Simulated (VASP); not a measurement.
Here is a VASP 6.6.1 calculation.

INCAR

```
PREC = Accurate
ENCUT = 520
EDIFF = 1E-6
ISMEAR = 0
SIGMA = 0.05
LREAL = F
LASPH = T
NELM = 200
ALGO = Normal
ISIF = 2
LWAVE = F
LCHARG = F
ISPIN = 2
MAGMOM = 0 0 0 0 0 0 0 0 0 0 0 0 0 0 0
LORBIT = 11
GGA = PE
NBANDS = 46
GGA_COMPAT = F
```

Contents of KPOINTS:

```
Automatic mesh
0
Gamma
  2 2 2
```

The input POSCAR:

```
Al8N7
1.0
   -3.0810000000     -5.3364490000      0.0000000000
    4.6215000000     -2.6682240000      0.0000000000
    0.0000000000      0.0000000000      5.0310000000
Al N
8 7
Direct
    0.4966246070      0.3353541954      0.0060190817
    0.5095417439      0.6782700666      0.4957193401
    0.2507340565      0.8380572602      0.0142647585
    0.2507531119      0.1690224684      0.5134319221
   -0.0041269813      0.3280239685      0.0124311270
   -0.0088238245      0.6707228814      0.4786966806
    0.7373206791      0.8360923969     -0.0142269926
    0.7448313654      0.1488770825      0.4999741602
    0.5020912136      0.3405725477      0.3833394951
    0.4927924018      0.6653344996      0.8748851123
    0.2530063910      0.8373544716      0.3927827470
    0.2474327594      0.1695928447      0.8890226595
   -0.0050414556      0.3213333929      0.3915438283
   -0.0063592691      0.6683895038      0.9454752534
    0.7447614691      0.1682873713      0.8812937786
```

Potentials or basis: VASP PAW PBE potentials, release 64 (Al, N).

Launch:

```console
$ cat potpaw_PBE.64/Al/POTCAR potpaw_PBE.64/N/POTCAR > POTCAR
$ mpirun -np 1 vasp_std > vasp.out
```

**Question.** Estimate the largest force.

**Answer.** 0.878 eV/Å.

**Question.** Predict the pressure.

**Answer.** 5.8 GPa.

**Question.** Predict the net moment.

**Answer.** 0.00 μB per cell.

Stress tensor (GPa, compression positive):
```
 7.75  1.97 -2.09
 1.97  6.56 -1.79
-2.09 -1.79  3.14
```

Caveat: the k points lie up to 0.62 Å⁻¹ apart; no moment was typed at the start, so none could form.

Cost: the PBE single point behind this (15 atoms in its input) needed 4.2 min of wall time on one MPI rank of Intel Xeon 8481C. The host was shared, so the time is rough.
